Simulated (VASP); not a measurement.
# SnSe2 (P-3m1) in VASP: a series of runs

The runs below take SnSe2 through single point, relaxation of cell and atoms, with PBE.

Everything below comes from runs of VASP 6.6.1. Logs are shortened: lines on timing, memory, paths and dates and some standing lists are left out, and cuts for length are marked.

## (1) The cell of the first run

Symmetry: P-3m1, No. 164, trigonal system. Conventional cell: a = 3.572 Å, b = 3.572 Å, c = 5.174 Å, α = 90.00°, β = 90.00°, γ = 120.00°. Sn (site symmetry -3m) has 6 Se at 2.60 Å within 3.4 Å. Se (site symmetry 3m) has 3 Sn at 2.60 Å and 3 Se at 2.88 Å within 3.4 Å.

## (2) Single point, PBE

INCAR reads:

```
SYSTEM = SnSe2
PREC = Accurate
ENCUT = 500
EDIFF = 1E-6
ISMEAR = -1
SIGMA = 0.05
LREAL = .False.
LASPH = .True.
NELM = 120
ALGO = Normal
ISIF = 2
LWAVE = .False.
LCHARG = .False.
GGA = PE
NBANDS = 20
GGA_COMPAT = .False.
```

KPOINTS reads:

```
Automatic mesh
0
Gamma
  6 6 4
  0 0 0
```

POSCAR reads:

```
SnSe2
1.0
    3.5719630096      0.0000000000      0.0000000000
   -1.7859815048      3.0934107077      0.0000000000
    0.0000000000      0.0000000000      5.1738608340
Sn Se
1 2
Direct
    0.0000000000      0.0000000000      0.0000000000
    0.3333333333      0.6666666667      0.3055338779
    0.6666666667      0.3333333333      0.6944661221
```

Potentials or basis: VASP PAW PBE potentials, release 64 (Sn_d, Se).

Started as:

```sh
cat potpaw_PBE.64/Sn_d/POTCAR potpaw_PBE.64/Se/POTCAR > POTCAR
mpirun -np 1 vasp_std > vasp.out
```

OUTCAR:

```text
SYSTEM = SnSe2
   PREC = Accurate
   ENCUT = 500
   EDIFF = 1E-6
   ISMEAR = -1
   LREAL = .False.
   LASPH = .True.
   NELM = 120
   ISIF = 2
   GGA = PE

 ion  position               nearest neighbor table
   1  0.000  0.000  0.000-   2 2.60   3 2.60   3 2.60   2 2.60   3 2.60   2 2.60
   2  0.333  0.667  0.306-   1 2.60   1 2.60   1 2.60
   3  0.667  0.333  0.694-   1 2.60   1 2.60   1 2.60

  LATTYP: Found a hexagonal cell.
 ALAT       =     3.5719630096
 C/A-ratio  =     1.4484642814

  Lattice vectors:

 A1 = (   3.5719630096,   0.0000000000,   0.0000000000)
 A2 = (  -1.7859815048,   3.0934107077,   0.0000000000)
 A3 = (   0.0000000000,   0.0000000000,   5.1738608340)

Analysis of symmetry for initial positions (statically):
=====================================================================
 Subroutine PRICEL returns:
 Original cell was already a primitive cell.

 Routine SETGRP: Setting up the symmetry group for a
 hexagonal supercell.

 Subroutine GETGRP returns: Found 12 space group operations
 (whereof 12 operations were pure point group operations)
 out of a pool of 24 trial point group operations.

The static configuration has the point symmetry D_3d.

Analysis of symmetry for dynamics (positions and initial velocities):
=====================================================================
 Subroutine PRICEL returns:
 Original cell was already a primitive cell.

 Routine SETGRP: Setting up the symmetry group for a
 hexagonal supercell.

 Subroutine GETGRP returns: Found 12 space group operations
 (whereof 12 operations were pure point group operations)
 out of a pool of 24 trial point group operations.

The dynamic configuration has the point symmetry D_3d.

 Subroutine INISYM returns: Found 12 space group operations
 (whereof 12 operations are pure point group operations),
 and found     1 'primitive' translations

----------------------------------------------------------------------------------------

                                     Primitive cell

  volume of cell :      57.1688

  direct lattice vectors                    reciprocal lattice vectors
     3.571963010  0.000000000  0.000000000     0.279958106  0.161633888  0.000000000
    -1.785981505  3.093410708  0.000000000     0.000000000  0.323267776  0.000000000
     0.000000000  0.000000000  5.173860834     0.000000000  0.000000000  0.193279261

  length of vectors
     3.571963010  3.571963010  5.173860834     0.323267776  0.323267776  0.193279261

  position of ions in fractional coordinates (direct lattice)
     0.000000000  0.000000000  0.000000000
     0.333333333  0.666666667  0.305533878
     0.666666667  0.333333333  0.694466122

  ion indices of the primitive-cell ions
   primitive index   ion index
                 1           1
                 2           2
                 3           3

----------------------------------------------------------------------------------------

 KPOINTS: Automatic mesh

Automatic generation of k-mesh.
 Grid dimensions read from file:
 generate k-points for:    6    6    4

 Generating k-lattice:

  Cartesian coordinates                     Fractional coordinates (reciprocal lattice)
     0.046659684  0.026938981  0.000000000     0.166666667  0.000000000  0.000000000
     0.000000000  0.053877963  0.000000000     0.000000000  0.166666667  0.000000000
     0.000000000  0.000000000  0.048319815     0.000000000  0.000000000  0.250000000

  Length of vectors
     0.053877963  0.053877963  0.048319815

  Shift w.r.t. Gamma in fractional coordinates (k-lattice)
     0.000000000  0.000000000  0.000000000

 Subroutine IBZKPT returns following result:
 ===========================================

 Found     24 irreducible k-points:

 Following reciprocal coordinates:
            Coordinates               Weight
  0.000000  0.000000  0.000000      1.000000
  0.166667  0.000000  0.000000      6.000000
  0.333333 -0.000000  0.000000      6.000000
  0.500000 -0.000000  0.000000      3.000000
  0.166667  0.166667  0.000000      6.000000
  0.333333  0.166667  0.000000     12.000000
[... 16 lines left out ...]
  0.333333  0.166667  0.500000     12.000000
  0.333333  0.333333  0.500000      2.000000
   k-points           NKPTS =     24   k-points in BZ     NKDIM =     24   number of bands    NBANDS=     20
   number of dos      NEDOS =    301   number of ions     NIONS =      3
   total plane-waves  NPLWV =  31360
   dimension x,y,z NGX =    28 NGY =   28 NGZ =   40
   dimension x,y,z NGXF=    56 NGYF=   56 NGZF=   80
   ions per type =               1   2
   NGX,Y,Z   is equivalent  to a cutoff of  13.03, 13.03, 12.85 a.u.
   NGXF,Y,Z  is equivalent  to a cutoff of  26.06, 26.06, 25.71 a.u.
 SYSTEM =  SnSe2
   PREC   = accura    normal or accurate (medium, high low for compatibility)
   ISTART =      0    job   : 0-new  1-cont  2-samecut
   ICHARG =      2    charge: 1-file 2-atom 10-const
   ISPIN  =      1    spin polarized calculation?
   LNONCOLLINEAR =      F non collinear calculations
   LSORBIT =      F    spin-orbit coupling
   LASPH  =      T    aspherical Exc in radial PAW
   ENCUT  =  500.0 eV  36.75 Ry    6.06 a.u.   6.51  6.51  9.43*2*pi/ulx,y,z
   NELM   =    120;   NELMIN=  2; NELMDL= -5     # of ELM steps
   EDIFF  = 0.1E-05   stopping-criterion for ELM
   LREAL  =      F    real-space projection
   EDIFFG = 0.1E-04   stopping-criterion for IOM
   NSW    =      0    number of steps for IOM
   IBRION =     -1    ionic relax: 0-MD 1-quasi-New 2-CG
   NFREE  =      0    steps in history (QN), initial steepest desc. (CG)
   ISIF   =      2    stress and relaxation
   ISYM   =      2    0-nonsym 1-usesym 2-fastsym
   POTIM  = 0.5000    time-step for ionic-motion
   TEBEG  =    0.0;   TEEND  =   0.0 temperature during run
   PSTRESS=    0.0 pullay stress
   NELECT =      26.0000    total number of electrons
   NUPDOWN=      -1.0000    fix difference up-down
   EMIN   =  10.00;   EMAX   =-10.00  energy-range for DOS
   EFERMI =   0.00;   METHOD = LEGACY
   ISMEAR =    -1;   SIGMA  =   0.05  broadening in eV -4-tet -1-fermi 0-gaus
   EFERMI_NEDOS =   21; number of points for ismear=-14 and -15
   IALGO  =     38    algorithm
   IMIX   =      4    mixing-type and parameters
     AMIX     =   0.40;   BMIX     =  1.00
     AMIX_MAG =   1.60;   BMIX_MAG =  1.00
  volume/ion in A,a.u.               =      19.06       128.60
  Fermi-wavevector in a.u.,A,eV,Ry     =   1.258963  2.379094 21.565057  1.584987
  Thomas-Fermi vector in A             =   2.392546
   LORBIT       =      0    0 simple, 1 ext, 2 COOP (PROOUT), +10 PAW based schemes
   GGA     = PE    functional components
   LHFCALC =     F    Hartree Fock is set to
   AEXX    =    0.0000 exact exchange contribution
   IVDW    =     0    specifies the selected vdW correction
   LEPSILON=     F    determine dielectric tensor
   LRPA    =     F    only Hartree local field effects (RPA)
 non-spin polarized calculation
  energy-cutoff  :      500.00
  volume of cell :       57.17
 maximum number of plane-waves:      1489
 NGX is ok and might be reduce to    28

 number of electron      25.9999989 magnetization

 Free energy of the ion-electron system (eV)
  ---------------------------------------------------
  ext. energy  EPLUGINS =         0.00000000
  ---------------------------------------------------
  free energy    TOTEN  =       -10.30597518 eV

  energy without entropy =      -10.29909078  energy(sigma->0) =      -10.30253298

 E-fermi :   8.8378     XC(G=0): -11.0895

 val. band max:        8.5468334139   @ k =   0.0000   0.0000   0.0000
 cond. band min:       8.8627219765   @ k =   0.1667   0.0000   0.0000
 fundamental gap:      0.3158885626
 Fermi energy:         8.8377931360

 k-point     1 :       0.0000    0.0000    0.0000
  band No.  band energies     occupation
      1     -13.4436      2.00000
      2     -13.4436      2.00000
      3     -13.3872      2.00000
      4     -13.3535      2.00000
      5     -13.3535      2.00000
      6      -7.8704      2.00000
[... 12 lines left out ...]
     19      17.7548      0.00000
     20      17.7666      0.00000

 k-point     2 :       0.1667    0.0000    0.0000
  band No.  band energies     occupation
      1     -13.4678      2.00000
      2     -13.4258      2.00000
      3     -13.3754      2.00000
      4     -13.3639      2.00000
      5     -13.3505      2.00000
      6      -7.5148      2.00000
[... 12 lines left out ...]
     19      15.8027      0.00000
     20      17.0177      0.00000

 k-point     3 :       0.3333   -0.0000    0.0000
  band No.  band energies     occupation
      1     -13.5237      2.00000
      2     -13.4064      2.00000
      3     -13.3946      2.00000
      4     -13.3340      2.00000
      5     -13.3274      2.00000
      6      -6.5199      2.00000
[... 12 lines left out ...]
     19      17.7397      0.00000
     20      18.8831      0.00000

 k-point     4 :       0.5000   -0.0000    0.0000
  band No.  band energies     occupation
      1     -13.5530      2.00000
      2     -13.4049      2.00000
      3     -13.4045      2.00000
      4     -13.3168      2.00000
      5     -13.3078      2.00000
      6      -5.5503      2.00000
[... 12 lines left out ...]
     19      20.1996      0.00000
     20      21.3851      0.00000

 k-point     5 :       0.1667    0.1667    0.0000
  band No.  band energies     occupation
      1     -13.4965      2.00000
      2     -13.4219      2.00000
      3     -13.3784      2.00000
      4     -13.3603      2.00000
      5     -13.3291      2.00000
      6      -6.8318      2.00000
[... 12 lines left out ...]
     19      14.4993      0.00000
     20      19.3323      0.00000
[... 353 lines left out ...]
      6      -4.9164      2.00000
[... 12 lines left out ...]
     19      17.2747      0.00000
     20      19.7436      0.00000

 k-point    22 :       0.1667    0.1667    0.5000
  band No.  band energies     occupation
      1     -13.4997      2.00000
      2     -13.4225      2.00000
      3     -13.3796      2.00000
      4     -13.3592      2.00000
      5     -13.3279      2.00000
      6      -5.8076      2.00000
[... 12 lines left out ...]
     19      15.5732      0.00000
     20      17.9568      0.00000

 k-point    23 :       0.3333    0.1667    0.5000
  band No.  band energies     occupation
      1     -13.5291      2.00000
      2     -13.4295      2.00000
      3     -13.3880      2.00000
      4     -13.3344      2.00000
      5     -13.3124      2.00000
      6      -4.9672      2.00000
[... 12 lines left out ...]
     19      16.2299      0.00000
     20      18.3720      0.00000

 k-point    24 :       0.3333    0.3333    0.5000
  band No.  band energies     occupation
      1     -13.4842      2.00000
      2     -13.4842      2.00000
      3     -13.3532      2.00000
      4     -13.3532      2.00000
      5     -13.3214      2.00000
      6      -4.5730      2.00000
[... 12 lines left out ...]
     19      17.8694      0.00000
     20      17.8694      0.00000

------------------------ aborting loop because EDIFF is reached ----------------------------------------

  FORCE on cell =-STRESS in cart. coord.  units (eV):
  Direction    XX          YY          ZZ          XY          YZ          ZX
  --------------------------------------------------------------------------------------
  -------------------------------------------------------------------------------------
  Total       10.7743317     10.7743317     10.7875897      0.0000000      0.0000000      0.0000000
  in kB      301.9545958    301.9545958    302.3261564      0.0000000      0.0000000      0.0000000
  external PRESSURE =     302.0784494 kB  Pullay stress =       0.0000000 kB

 VOLUME and BASIS-vectors are now :
 -----------------------------------------------------------------------------
  energy-cutoff  :      500.00
  volume of cell :       57.17
      direct lattice vectors                 reciprocal lattice vectors
     3.571963010  0.000000000  0.000000000     0.279958106  0.161633888  0.000000000
    -1.785981505  3.093410708  0.000000000     0.000000000  0.323267776  0.000000000
     0.000000000  0.000000000  5.173860834     0.000000000  0.000000000  0.193279261

 POSITION                                       TOTAL-FORCE (eV/Angst)
 -----------------------------------------------------------------------------------
      0.00000      0.00000      0.00000         0.000000     -0.000000     -0.000000
     -0.00000      2.06227      1.58079         0.000000     -0.000000      0.040844
      1.78598      1.03114      3.59307        -0.000000      0.000000     -0.040844
 -----------------------------------------------------------------------------------
    total drift:                               -0.000000      0.000000     -0.000000

  FREE ENERGIE OF THE ION-ELECTRON SYSTEM (eV)
  ---------------------------------------------------
  free  energy   TOTEN  =       -10.3059751787 eV

  energy  without entropy=      -10.2990907789  energy(sigma->0) =      -10.30253298
```

It took 27 s on 1 thread of Intel Xeon (Emerald Rapids), shared host; peak memory 0.19 GiB.

Results:

| Property | Result |
| --- | --- |
| Free energy | -10.3060 eV |
| Pressure | 30.2 GPa |
| Largest force | 0.041 eV/Å |
| Band gap on the k mesh | zero (bands 13 and 14 overlap by 1.21 eV) |

Forces in eV/Å, atoms in the order of the input:
```
Sn   0.000  0.000  0.000
Se   0.000  0.000  0.041
Se   0.000  0.000 -0.041
```

Caveat: the cell stands under pressure; spin-orbit coupling is left out, which moves the levels of the heavy elements.

## (3) Relaxation of cell and atoms, PBE

This run uses another cell than the first one, of 25.73 Å³/atom.

INCAR reads:

```
  ALGO = Normal
  EDIFF = 1E-7
  EDIFFG = -0.03
  ENCUT = 500
  GGA = PE
  GGA_COMPAT = F
  IBRION = 2
  ISIF = 3
  ISMEAR = -1
  LASPH = T
  LCHARG = F
  LREAL = F
  LWAVE = F
  NELM = 120
  NELMIN = 4
  NSW = 80
  PREC = Accurate
  SIGMA = 0.05
```

KPOINTS reads:

```
k-points
0
Gamma
  6 6 4
```

POSCAR reads:

```
SnSe2
1.0
    3.8110000000      0.0000000000      0.0000000000
   -1.9055000000      3.3004230000      0.0000000000
    0.0000000000      0.0000000000      6.1360000000
Sn Se
1 2
Direct
    0.0000000000      0.0000000000      0.0000000000
    0.3333333333      0.6666666667      0.2490000000
    0.6666666667      0.3333333333      0.7510000000
```

Potentials or basis: VASP PAW PBE potentials, release 64 (Sn_d, Se).

Started as:

```sh
cat potpaw_PBE.64/Sn_d/POTCAR potpaw_PBE.64/Se/POTCAR > POTCAR
mpirun -np 1 vasp_std > vasp.out
```

It took 10 min on 1 thread of Intel Xeon (Emerald Rapids), shared host; peak memory 0.21 GiB.

The run converged. Its results:

- Free energy: -11.8619 eV
- Relaxed volume: 29.83 Å³/atom
- Relaxed cell: a = 3.875 Å, b = 3.875 Å, c = 6.882 Å, α = 90.00°, β = 90.00°, γ = 120.00°
- Space group after relaxing (to 0.1 Å): P-3m1 (No. 164)
- Energy gained by relaxing: 41.6 meV/atom
- Ionic steps: 17
- Pressure after relaxing: 0.0 GPa
- Largest force after relaxing: 0.009 eV/Å
- Band gap on the k mesh: 0.69 eV (least direct gap 1.09 eV)

Forces in eV/Å, atoms in the order of the input:
```
Sn   0.000  0.000  0.000
Se   0.000  0.000 -0.009
Se   0.000  0.000  0.009
```

Stress tensor (GPa, compression positive):
```
 0.06  0.00  0.00
 0.00  0.06  0.00
 0.00  0.00 -0.02
```

Step by step:
```csv
step,energy change (eV),largest force (eV/Å),pressure (GPa),volume (Å³)
1,0.0000,0.7963,5.65,77.18
2,-0.0417,0.6322,-3.31,87.77
3,-0.1089,0.0724,0.01,82.79
4,-0.1089,0.0575,0.10,82.67
5,-0.1100,0.0661,0.11,82.79
6,-0.1123,0.0920,0.14,83.13
7,-0.1135,0.1435,0.22,83.78
8,-0.1137,0.1272,0.19,83.59
9,-0.1145,0.1223,0.18,83.78
10,-0.1167,0.1066,0.12,84.35
11,-0.1201,0.0746,0.03,85.50
12,-0.1234,0.0067,-0.08,87.82
13,-0.1235,0.0118,-0.11,88.46
14,-0.1244,0.0256,0.09,88.81
15,-0.1244,0.0321,0.18,88.97
16,-0.1244,0.0529,-0.12,90.04
17,-0.1247,0.0090,0.03,89.49
```

Final structure:
```
Sn Se
1.0
     3.87489    0.00000    0.00000
    -1.93745    3.35576    0.00000
     0.00000    0.00000    6.88216
Sn Se
1 2
Direct
  0.00000 0.00000 0.00000
  0.33333 0.66667 0.23173
  0.66667 0.33333 0.76827
```

Levels at points of the mesh, in eV from the valence-band top:
| k point | band 11 | band 12 | band 13 | band 14 | band 15 | band 16 |
| --- | --- | --- | --- | --- | --- | --- |
| (0.00, 0.00, 0.00) | -0.46 | -0.13 | -0.13 | 1.05 | 3.08 | 4.58 |
| (0.50, 0.00, 0.00) | -2.19 | -0.82 | -0.27 | 0.95 | 3.87 | 5.52 |
| (0.00, 0.00, 0.50) | -0.50 | -0.08 | -0.08 | 2.01 | 2.99 | 4.49 |
| (0.50, 0.00, 0.50) | -2.01 | -0.63 | -0.40 | 0.69 | 4.21 | 4.88 |

Caveat: the volume moved by over 15 % at a fixed basis, so the end points are rough; semilocal functionals underestimate gaps, and a narrow one can read as zero; spin-orbit coupling is left out, which moves the levels of the heavy elements; this functional lacks dispersion, which binds layers or chains, so the pressure and a relaxed spacing across them are unreliable. PBE usually gives volumes a little too large and moduli too small.

The gap in the log of VASP goes by the Fermi energy; the results here count the filled bands.